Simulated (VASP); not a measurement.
Here is a VASP 6.6.1 calculation.

INCAR

```
SYSTEM = BaErB4
PREC     = Accurate       ! precision mode
ENCUT    = 500            ! plane-wave cutoff, eV
EDIFF    = 1E-7           ! SCF threshold, eV
ISMEAR   = 0              ! smearing method
SIGMA    = 0.1            ! smearing width, eV
LREAL    = .False.        ! projectors in reciprocal space
LASPH    = .True.         ! aspherical terms in the spheres
NELM     = 200            ! most SCF steps
ALGO     = Normal         ! electronic algorithm
ISIF     = 3              ! what is computed and relaxed
LWAVE    = .False.        ! write WAVECAR
LCHARG   = .False.        ! write CHGCAR
GGA      = PE             ! functional
IBRION   = 2              ! ionic algorithm
NSW      = 90             ! ionic steps
EDIFFG   = -0.04          ! ionic threshold
GGA_COMPAT= .False.      
NELMIN   = 4            
LMAXMIX  = 6              ! l up to which the mixer works
```

File KPOINTS:

```
Automatic mesh
0
Gamma
  6 6 6
  0 0 0
```

The input POSCAR:

```
BaErB4
1.0
    2.5411624100      1.4671408000      3.9699238300
   -2.5411624100      1.4671408000      3.9699238300
    0.0000000000     -2.9342816100      3.9699238300
Ba Er B
1 1 4
Direct
    0.9980114100      0.9980114100      0.9980114100
    0.3795995700      0.3795995700      0.3795995700
    0.3775269400      0.3775269400      0.8720481400
    0.8720481400      0.3775269400      0.3775269400
    0.3775269400      0.8720481400      0.3775269400
    0.7452870000      0.7452870000      0.7452870000
```

Potentials or basis: VASP PAW PBE potentials, release 64 (Ba_sv, Er_3, B), 4f in core.

Command:

```bash
$ cat potpaw_PBE.64/Ba_sv/POTCAR potpaw_PBE.64/Er_3/POTCAR potpaw_PBE.64/B/POTCAR > POTCAR
$ mpirun -np 1 vasp_std > vasp.out
```

(1) Estimate the space group after relaxing (to 0.1 Å).

(2) What does it give for the band gap on the k mesh?

(3) What does it give for the relaxed volume?

(4) Predict the relaxed cell.

## Answers

(1) R3m (No. 160).

(2) zero (an odd number of electrons rules out a gap without spin polarisation).

(3) 17.00 Å³/atom.

(4) a = 4.864 Å, b = 4.864 Å, c = 4.864 Å, α = 72.61°, β = 72.61°, γ = 72.61°.

Caveat: spin-orbit coupling is left out, which moves the levels of the heavy elements; the 4f electrons are frozen in the core, so they carry no moment and show no levels; an odd number of electrons without spin polarisation forces a metal; a magnetic or distorted state may lie lower.

Time and hardware: the PBE cell relaxation behind this (6 atoms in its input) took 28 min of wall time on one MPI rank of Intel Xeon Platinum 8375C (Ice Lake). The host was shared, so the time is rough.
